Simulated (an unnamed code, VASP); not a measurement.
**Two plane-wave programs on Cu6H**

INCAR

```
SYSTEM = Cu6H
PREC = Accurate
ENCUT = 520
EDIFF = 1E-6
ISMEAR = 0
SIGMA = 0.1
LREAL = .False.
LASPH = .True.
NELM = 60
ALGO = Fast
ISIF = 2
LWAVE = .False.
LCHARG = .False.
LDIPOL = .True.
IDIPOL = 3
DIPOL = 0.5 0.5 0.297
GGA = PE
NBANDS = 80
```

Contents of KPOINTS:

```
Automatic mesh
0
Gamma
  5 5 1
  0 0 0
```

POSCAR

```
Cu6H
1.0
    5.1332392722      0.0000000000      0.0000000000
    0.0000000000      5.1332392722      0.0000000000
    0.0000000000      0.0000000000     21.5289058579
Cu H
12 2
Direct
    0.2500000000      0.2500000000      0.1857967157
    0.2500000000      0.7500000000      0.1857967157
    0.7500000000      0.2500000000      0.1857967157
    0.7500000000      0.7500000000      0.1857967157
    0.0000000000      0.0000000000      0.2677566944
    0.0000000000      0.5000000000      0.2677566944
    0.5000000000      0.0000000000      0.2677566944
    0.5000000000      0.5000000000      0.2677566944
    0.2500000000      0.2500000000      0.3497114952
    0.2500000000      0.7500000000      0.3497114952
    0.7500000000      0.2500000000      0.3497114952
    0.7500000000      0.7500000000      0.3497114952
    0.1349654246      1.0000000000      0.4704793604
    0.3650345754      1.0000000000      0.4704793604
```

Input for the unnamed code:

```yaml
crystal:
  lattice:
    - [5.1332392722, 0.0, 0.0]
    - [0.0, 5.1332392722, 0.0]
    - [0.0, 0.0, 21.5289058579]
  atoms:
    - { symbol: Cu, position: [0.25, 0.25, 0.1857967157] }
    - { symbol: Cu, position: [0.25, 0.75, 0.1857967157] }
    - { symbol: Cu, position: [0.75, 0.25, 0.1857967157] }
    - { symbol: Cu, position: [0.75, 0.75, 0.1857967157] }
    - { symbol: Cu, position: [0.0, 0.0, 0.2677566944] }
    - { symbol: Cu, position: [0.0, 0.5, 0.2677566944] }
    - { symbol: Cu, position: [0.5, 0.0, 0.2677566944] }
    - { symbol: Cu, position: [0.5, 0.5, 0.2677566944] }
    - { symbol: Cu, position: [0.25, 0.25, 0.3497114952] }
    - { symbol: Cu, position: [0.25, 0.75, 0.3497114952] }
    - { symbol: Cu, position: [0.75, 0.25, 0.3497114952] }
    - { symbol: Cu, position: [0.75, 0.75, 0.3497114952] }
    - { symbol: H, position: [0.1349654246, 1.0, 0.4704793604] }
    - { symbol: H, position: [0.3650345754, 1.0, 0.4704793604] }
basis:
  ecutwfc: 420
kpoints:
  mp_grid: { grid: [5, 5, 1] }
hamiltonian:
  xc: pbe
scf:
  occupations: { method: gaussian, width: 0.1 }
output:
  forces: true
  eigenvalues: true
  write_density: true
  write_potential: true
  elf: true
  volumetric_format: npy
efield:
  axis: 3
  dipole_correction: true
  ramp_width: 0.04
```

Alike in both runs: task single point; functional PBE; k mesh 5 × 5 × 1; occupations gaussian, width 0.1 eV; no spin polarisation.

```csv
,VASP,unnamed code
version,VASP 6.6.1,unnamed code
potentials or method,"VASP PAW PBE potentials, release 64 (Cu, H)","scalar-relativistic, plane waves, PAW"
plane-wave cutoff (eV),520,420
valence electrons in the cell,134,230
```

```tsv
	VASP	unnamed code	unnamed code less VASP
gap on the k mesh at the Fermi level (eV)	none	none	-
rms of the force components (eV/Å)	0.959	0.959	-0.0001
```

Atom by atom the forces differ by 0.011 eV/Å (rms over components). A gap of «none» marks a metal or a gap that the smearing closes. The functional is the same, so the differences come from potentials, cutoffs and numerics. VASP's potentials hold 134 valence electrons a cell and the unnamed code's 230, so a difference there can come from the potentials and not from the codes. The unnamed code's warnings: xc potential rough in thin density.

Time and hardware:

|  | unnamed code | VASP |
| --- | --- | --- |
| wall time | 25 s | not given |
| run on | 4 threads | 1 core |
| processor | Arm Neoverse V2 | virtual AMD Turin |
| launch command | `dft run input.yaml --threads 4 --pin off --max-ram 12288MiB --backend cpu --events-out ev --progress --plain --runs-dir out` | `mpirun -np 1 vasp_std > vasp.out` |

Each time is that of a single run on a shared host, so it is rough. A run may also have computed things that aren't shown. The unnamed code was a development build.
